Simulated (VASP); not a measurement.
BAs, 2 atoms in the cell. Symmetry: F-43m, No. 216, cubic system. The conventional cell has a = 4.732 Å, b = 4.732 Å, c = 4.732 Å, α = 90.00°, β = 90.00°, γ = 90.00°. B (site symmetry -43m) has 4 As at 2.05 Å within 2.7 Å. Within 2.7 Å of As (site symmetry -43m) lie 4 B at 2.05 Å. 

- Program: VASP 6.6.1
- Task: single point
- Functional: LDA
- Potentials or basis: VASP PAW LDA potentials, release 64 (B, As)
- Cutoff: 500 eV
- k mesh: 10 × 10 × 10
- Occupations: gaussian, width 0.02 eV
- Spin: no spin polarisation
- Dipole correction: no
- Further INCAR settings: ALGO = Normal; EDIFF = 1e-06; NBANDS = 11

Potentials or basis: VASP PAW LDA potentials, release 64 (B, As).

The run is started by

```bash
$ cat potpaw_LDA.64/B/POTCAR potpaw_LDA.64/As/POTCAR > POTCAR
$ mpirun -np 1 vasp_std > vasp.out
```

Hardware: 1 thread of Intel(R) Xeon(R) Processor (Emerald Rapids) (shared host).

Task: Estimate the wall time of this run.

Result: It took 11 s on 1 thread of Intel(R) Xeon(R) Processor (Emerald Rapids), with other jobs on the host, peak memory 0.13 GiB. Counts: scf iterations 12, k points 47.
